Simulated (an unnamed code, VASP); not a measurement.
**One calculation of TiO2, two programs**

```
Ti O
1.0
     5.37257    0.00000    0.00000
     0.00000    5.37256    0.00000
    -2.53885    0.00000    4.84957
Ti O
4 8
Direct
  0.50000 0.36926 0.25000
  0.50000 0.63074 0.75000
  0.00000 0.86926 0.25000
  0.00000 0.13074 0.75000
  0.20858 0.88099 0.66252
  0.79142 0.11901 0.33748
  0.79142 0.88099 0.83748
  0.20858 0.11901 0.16252
  0.70858 0.38099 0.66252
  0.29142 0.61901 0.33748
  0.29142 0.38099 0.83748
  0.70858 0.61901 0.16252
```

Change from the starting cell: shear of c along a, cell held, atoms relaxed: +3.0 %.

Alike in both runs: functional PBE; k mesh 6 × 6 × 6; occupations gaussian, width 0.02 eV; no spin polarisation.

The unnamed code relaxed the structure, and its values are those at the end. VASP's run is a single point on that final structure, the one shown.

```csv
,VASP,unnamed code
version,VASP 6.6.1,unnamed code
potentials or method,"VASP PAW PBE potentials, release 64 (Ti_sv, O)","scalar-relativistic, plane waves, PAW"
plane-wave cutoff (eV),520,420
valence electrons in the cell,96,96
```

|  | VASP | unnamed code | unnamed code less VASP |
| --- | --- | --- | --- |
| gap on the k mesh at the Fermi level (eV) | 2.11 | 2.13 | +0.023 |
| least direct gap on the mesh (eV) | 2.16 | 2.18 | +0.023 |
| pressure (GPa) | 0.6 | -0.1 | -0.69 |
| rms of the force components (eV/Å) | 0.010 | 0.003 | -0.0064 |

The unnamed code's warnings: stress scf threshold loose.

Cost of the runs:

|  | unnamed code | VASP |
| --- | --- | --- |
| wall time | 214 s | not given |
| run on | 1 thread | 1 core |
| processor | Intel Xeon at 2.7 GHz | AMD EPYC 9R45 (Zen 5) |
| launch command | `dft run input.yaml --threads 1 --pin off --max-ram 2560MiB --backend cpu --events-out ev --progress --plain --runs-dir out` | `mpirun -np 1 vasp_std > vasp.out` |

Each time is that of a single run on a host shared with other jobs, which can slow it. The unnamed code's time covers its whole relaxation, of 5 steps. The unnamed code was a development build.
